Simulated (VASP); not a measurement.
# AlAs (F-43m) in VASP: single point with LDA

Aim: the single point of AlAs with LDA.

Everything below comes from runs of VASP 6.6.1. Logs are shortened: lines on timing, memory, paths and dates and some standing lists are left out, and cuts for length are marked.

## (1) The cell of the first run

It takes space group F-43m (No. 216, cubic). The conventional cell has a = 5.661 Å, b = 5.661 Å, c = 5.661 Å, α = 90.00°, β = 90.00°, γ = 90.00°. Within 3.2 Å of Al (site symmetry -43m) lie 4 As at 2.45 Å. Within 3.2 Å of As (site symmetry -43m) lie 4 Al at 2.45 Å.

## (2) Single point, LDA

File INCAR:

```
SYSTEM = AlAs
PREC = Accurate ; ENCUT = 500
EDIFF = 1E-6 ; ISMEAR = 0
SIGMA = 0.01 ; LREAL = .FALSE.
LASPH = .TRUE. ; NELM = 120
ALGO = Normal ; ISIF = 2
LWAVE = .FALSE. ; LCHARG = .TRUE.
GGA = CA ; LELF = .TRUE.
LVHAR = .TRUE. ; NBANDS = 11
GGA_COMPAT = .FALSE.
```

File KPOINTS:

```
Automatic mesh
0
G
  5 5 5
  0 0 0
```

File POSCAR:

```
AlAs
1.0
    0.0000000000      2.8304000000      2.8304000000
    2.8304000000      0.0000000000      2.8304000000
    2.8304000000      2.8304000000      0.0000000000
Al As
1 1
Direct
    0.0000000000      0.0000000000      0.0000000000
    0.7500000000      0.7500000000      0.7500000000
```

Potentials or basis: VASP PAW LDA potentials, release 64 (Al, As).

On the command line:

```
cat potpaw_LDA.64/Al/POTCAR potpaw_LDA.64/As/POTCAR > POTCAR
mpirun -np 1 vasp_std > vasp.out
```

OUTCAR:

```text
SYSTEM = AlAs
   PREC = Accurate
   ENCUT = 500
   EDIFF = 1E-6
   ISMEAR = 0
   LREAL = .FALSE.
   LASPH = .TRUE.
   NELM = 120
   ISIF = 2
   GGA = CA

 ion  position               nearest neighbor table
   1  0.000  0.000  0.000-   2 2.45   2 2.45   2 2.45   2 2.45
   2  0.750  0.750  0.750-   1 2.45   1 2.45   1 2.45   1 2.45

  LATTYP: Found a face centered cubic cell.
 ALAT       =     5.6608000000

  Lattice vectors:

 A1 = (   0.0000000000,   2.8304000000,   2.8304000000)
 A2 = (   2.8304000000,   0.0000000000,   2.8304000000)
 A3 = (   2.8304000000,   2.8304000000,   0.0000000000)

Analysis of symmetry for initial positions (statically):
=====================================================================
 Subroutine PRICEL returns:
 Original cell was already a primitive cell.

 Routine SETGRP: Setting up the symmetry group for a
 face centered cubic supercell.

 Subroutine GETGRP returns: Found 24 space group operations
 (whereof 24 operations were pure point group operations)
 out of a pool of 48 trial point group operations.

The static configuration has the point symmetry T_d .

Analysis of symmetry for dynamics (positions and initial velocities):
=====================================================================
 Subroutine PRICEL returns:
 Original cell was already a primitive cell.

 Routine SETGRP: Setting up the symmetry group for a
 face centered cubic supercell.

 Subroutine GETGRP returns: Found 24 space group operations
 (whereof 24 operations were pure point group operations)
 out of a pool of 48 trial point group operations.

The dynamic configuration has the point symmetry T_d .

 Subroutine INISYM returns: Found 24 space group operations
 (whereof 24 operations are pure point group operations),
 and found     1 'primitive' translations

----------------------------------------------------------------------------------------

                                     Primitive cell

  volume of cell :      45.3496

  direct lattice vectors                    reciprocal lattice vectors
     0.000000000  2.830400000  2.830400000    -0.176653477  0.176653477  0.176653477
     2.830400000  0.000000000  2.830400000     0.176653477 -0.176653477  0.176653477
     2.830400000  2.830400000  0.000000000     0.176653477  0.176653477 -0.176653477

  length of vectors
     4.002790067  4.002790067  4.002790067     0.305972797  0.305972797  0.305972797

  position of ions in fractional coordinates (direct lattice)
     0.000000000  0.000000000  0.000000000
     0.750000000  0.750000000  0.750000000

  ion indices of the primitive-cell ions
   primitive index   ion index
                 1           1
                 2           2

----------------------------------------------------------------------------------------

 KPOINTS: Automatic mesh

Automatic generation of k-mesh.
 Grid dimensions read from file:
 generate k-points for:    5    5    5

 Generating k-lattice:

  Cartesian coordinates                     Fractional coordinates (reciprocal lattice)
    -0.035330695  0.035330695  0.035330695     0.200000000  0.000000000  0.000000000
     0.035330695 -0.035330695  0.035330695     0.000000000  0.200000000  0.000000000
     0.035330695  0.035330695 -0.035330695     0.000000000  0.000000000  0.200000000

  Length of vectors
     0.061194559  0.061194559  0.061194559

  Shift w.r.t. Gamma in fractional coordinates (k-lattice)
     0.000000000  0.000000000  0.000000000

 Subroutine IBZKPT returns following result:
 ===========================================

 Found     10 irreducible k-points:

 Following reciprocal coordinates:
            Coordinates               Weight
  0.000000  0.000000  0.000000      1.000000
  0.200000  0.000000  0.000000      8.000000
  0.400000  0.000000  0.000000      8.000000
  0.200000  0.200000  0.000000      6.000000
  0.400000  0.200000  0.000000     24.000000
 -0.400000  0.200000  0.000000     24.000000
 -0.200000  0.200000  0.000000     12.000000
  0.400000  0.400000  0.000000      6.000000
 -0.400000  0.400000  0.000000     12.000000
 -0.400000  0.400000  0.200000     24.000000
   k-points           NKPTS =     10   k-points in BZ     NKDIM =     10   number of bands    NBANDS=     11
   number of dos      NEDOS =    301   number of ions     NIONS =      2
   total plane-waves  NPLWV =  27000
   dimension x,y,z NGX =    30 NGY =   30 NGZ =   30
   dimension x,y,z NGXF=    60 NGYF=   60 NGZF=   60
   ions per type =               1   1
   NGX,Y,Z   is equivalent  to a cutoff of  12.46, 12.46, 12.46 a.u.
   NGXF,Y,Z  is equivalent  to a cutoff of  24.92, 24.92, 24.92 a.u.
 SYSTEM =  AlAs
   PREC   = accura    normal or accurate (medium, high low for compatibility)
   ISTART =      0    job   : 0-new  1-cont  2-samecut
   ICHARG =      2    charge: 1-file 2-atom 10-const
   ISPIN  =      1    spin polarized calculation?
   LNONCOLLINEAR =      F non collinear calculations
   LSORBIT =      F    spin-orbit coupling
   LASPH  =      T    aspherical Exc in radial PAW
   ENCUT  =  500.0 eV  36.75 Ry    6.06 a.u.   7.30  7.30  7.30*2*pi/ulx,y,z
   NELM   =    120;   NELMIN=  2; NELMDL= -5     # of ELM steps
   EDIFF  = 0.1E-05   stopping-criterion for ELM
   LREAL  =      F    real-space projection
   EDIFFG = 0.1E-04   stopping-criterion for IOM
   NSW    =      0    number of steps for IOM
   IBRION =     -1    ionic relax: 0-MD 1-quasi-New 2-CG
   NFREE  =      0    steps in history (QN), initial steepest desc. (CG)
   ISIF   =      2    stress and relaxation
   ISYM   =      2    0-nonsym 1-usesym 2-fastsym
   POTIM  = 0.5000    time-step for ionic-motion
   TEBEG  =    0.0;   TEEND  =   0.0 temperature during run
   PSTRESS=    0.0 pullay stress
   NELECT =       8.0000    total number of electrons
   NUPDOWN=      -1.0000    fix difference up-down
   EMIN   =  10.00;   EMAX   =-10.00  energy-range for DOS
   EFERMI =   0.00;   METHOD = LEGACY
   ISMEAR =     0;   SIGMA  =   0.01  broadening in eV -4-tet -1-fermi 0-gaus
   EFERMI_NEDOS =   21; number of points for ismear=-14 and -15
   IALGO  =     38    algorithm
   IMIX   =      4    mixing-type and parameters
     AMIX     =   0.40;   BMIX     =  1.00
     AMIX_MAG =   1.60;   BMIX_MAG =  1.00
  volume/ion in A,a.u.               =      22.67       153.02
  Fermi-wavevector in a.u.,A,eV,Ry     =   0.918150  1.735052 11.469706  0.843000
  Thomas-Fermi vector in A             =   2.043199
   LORBIT       =      0    0 simple, 1 ext, 2 COOP (PROOUT), +10 PAW based schemes
   GGA     = CA    functional components
   LHFCALC =     F    Hartree Fock is set to
   AEXX    =    0.0000 exact exchange contribution
   IVDW    =     0    specifies the selected vdW correction
   LEPSILON=     F    determine dielectric tensor
   LRPA    =     F    only Hartree local field effects (RPA)
 non-spin polarized calculation
 Gauss-broadening in eV      SIGMA  =   0.01
  energy-cutoff  :      500.00
  volume of cell :       45.35
 maximum number of plane-waves:      1167
 NGX is ok and might be reduce to    30

 number of electron       8.0000000 magnetization

 Free energy of the ion-electron system (eV)
  ---------------------------------------------------
  ext. energy  EPLUGINS =         0.00000000
  ---------------------------------------------------
  free energy    TOTEN  =       -10.47571317 eV

  energy without entropy =      -10.47571317  energy(sigma->0) =      -10.47571317

 E-fermi :   3.8744     XC(G=0):  -9.2745

 val. band max:        3.7979156471   @ k =   0.0000   0.0000   0.0000
 cond. band min:       5.3368558040   @ k =   0.4000   0.4000   0.0000
 fundamental gap:      1.5389401569
 Fermi energy:         3.8744188219

 k-point     1 :       0.0000    0.0000    0.0000
  band No.  band energies     occupation
      1      -8.0975      2.00000
      2       3.7979      2.00000
      3       3.7979      2.00000
      4       3.7979      2.00000
      5       5.6751      0.00000
      6       8.0311      0.00000
      7       8.0311      0.00000
      8       8.0311      0.00000
      9      12.4106      0.00000
     10      12.8208      0.00000
     11      12.8208      0.00000

 k-point     2 :       0.2000    0.0000    0.0000
  band No.  band energies     occupation
      1      -7.7172      2.00000
      2       1.1362      2.00000
      3       3.4465      2.00000
      4       3.4465      2.00000
      5       6.4332      0.00000
      6       8.5692      0.00000
      7       8.5692      0.00000
      8       9.3631      0.00000
      9      11.9498      0.00000
     10      11.9498      0.00000
     11      13.2308      0.00000

 k-point     3 :       0.4000    0.0000    0.0000
  band No.  band energies     occupation
      1      -6.8764      2.00000
      2      -1.3904      2.00000
      3       3.0308      2.00000
      4       3.0308      2.00000
      5       5.8944      0.00000
      6       8.5000      0.00000
      7       8.5000      0.00000
      8      11.3820      0.00000
      9      13.6706      0.00000
     10      13.7388      0.00000
     11      13.7388      0.00000

 k-point     4 :       0.2000    0.2000    0.0000
  band No.  band energies     occupation
      1      -7.5879      2.00000
      2       1.2603      2.00000
      3       2.7775      2.00000
      4       2.7775      2.00000
      5       6.7042      0.00000
      6       7.7325      0.00000
      7       9.8192      0.00000
      8       9.8192      0.00000
      9      10.6005      0.00000
     10      13.5204      0.00000
     11      14.8539      0.00000

 k-point     5 :       0.4000    0.2000    0.0000
  band No.  band energies     occupation
      1      -6.8662      2.00000
      2      -0.6995      2.00000
      3       1.8292      2.00000
      4       2.3536      2.00000
      5       6.5444      0.00000
      6       8.4375      0.00000
      7       9.4490      0.00000
      8      10.2607      0.00000
      9      13.5218      0.00000
     10      14.8799      0.00000
     11      15.2190      0.00000

 k-point     6 :      -0.4000    0.2000    0.0000
  band No.  band energies     occupation
      1      -6.4760      2.00000
      2      -1.4836      2.00000
      3       1.1036      2.00000
      4       2.5830      2.00000
      5       6.7163      0.00000
      6       8.8584      0.00000
      7       9.6643      0.00000
      8      11.6325      0.00000
      9      12.7351      0.00000
     10      13.2288      0.00000
     11      15.3795      0.00000

 k-point     7 :      -0.2000    0.2000    0.0000
  band No.  band energies     occupation
      1      -7.1580      2.00000
      2      -0.1264      2.00000
      3       1.5900      2.00000
      4       3.2605      2.00000
      5       7.3925      0.00000
      6       8.7955      0.00000
      7       9.0395      0.00000
      8       9.6394      0.00000
      9      11.0479      0.00000
     10      14.1120      0.00000
     11      15.5237      0.00000

 k-point     8 :       0.4000    0.4000    0.0000
  band No.  band energies     occupation
      1      -6.4225      2.00000
      2      -1.2041      2.00000
      3       1.7555      2.00000
      4       1.7555      2.00000
      5       5.3369      0.00000
      6       6.2378      0.00000
      7      12.9450      0.00000
      8      12.9450      0.00000
      9      14.0170      0.00000
     10      15.5957      0.00000
     11      17.4571      0.00000

 k-point     9 :      -0.4000    0.4000    0.0000
  band No.  band energies     occupation
      1      -6.1355      2.00000
      2      -1.4755      2.00000
      3       0.5807      2.00000
      4       1.8582      2.00000
      5       5.7415      0.00000
      6       7.8192      0.00000
      7      12.4283      0.00000
      8      12.4942      0.00000
      9      13.0280      0.00000
     10      14.0683      0.00000
     11      17.8954      0.00000

 k-point    10 :      -0.4000    0.4000    0.2000
  band No.  band energies     occupation
      1      -6.2856      2.00000
      2      -1.2206      2.00000
      3       0.6443      2.00000
      4       1.5607      2.00000
      5       7.6031      0.00000
      6       8.6009      0.00000
      7       8.9786      0.00000
      8      12.1451      0.00000
      9      12.8745      0.00000
     10      14.4886      0.00000
     11      17.6065      0.00000

------------------------ aborting loop because EDIFF is reached ----------------------------------------

  FORCE on cell =-STRESS in cart. coord.  units (eV):
  Direction    XX          YY          ZZ          XY          YZ          ZX
  --------------------------------------------------------------------------------------
  -------------------------------------------------------------------------------------
  Total       -0.2365288     -0.2365288     -0.2365288      0.0000000     -0.0000000     -0.0000000
  in kB       -8.3564368     -8.3564368     -8.3564368      0.0000000     -0.0000000     -0.0000000
  external PRESSURE =      -8.3564368 kB  Pullay stress =       0.0000000 kB

 VOLUME and BASIS-vectors are now :
 -----------------------------------------------------------------------------
  energy-cutoff  :      500.00
  volume of cell :       45.35
      direct lattice vectors                 reciprocal lattice vectors
     0.000000000  2.830400000  2.830400000    -0.176653477  0.176653477  0.176653477
     2.830400000  0.000000000  2.830400000     0.176653477 -0.176653477  0.176653477
     2.830400000  2.830400000  0.000000000     0.176653477  0.176653477 -0.176653477

 POSITION                                       TOTAL-FORCE (eV/Angst)
 -----------------------------------------------------------------------------------
      0.00000      0.00000      0.00000        -0.000000     -0.000000      0.000000
      4.24560      4.24560      4.24560         0.000000      0.000000     -0.000000
 -----------------------------------------------------------------------------------
    total drift:                                0.000000      0.000000      0.000000

  FREE ENERGIE OF THE ION-ELECTRON SYSTEM (eV)
  ---------------------------------------------------
  free  energy   TOTEN  =       -10.4757131711 eV

  energy  without entropy=      -10.4757131711  energy(sigma->0) =      -10.47571317
```

Run time: 5.8 s. Hardware: 1 thread of AMD EPYC 7R13 (Zen 3), shared host; peak memory 0.11 GiB.

Results:

* Free energy: -10.4757 eV
* Pressure: -0.8 GPa
* Band gap on the k mesh: 1.54 eV (least direct gap 1.88 eV)

Caveat: an odd mesh through Γ misses points on the zone boundary, where band edges can lie.
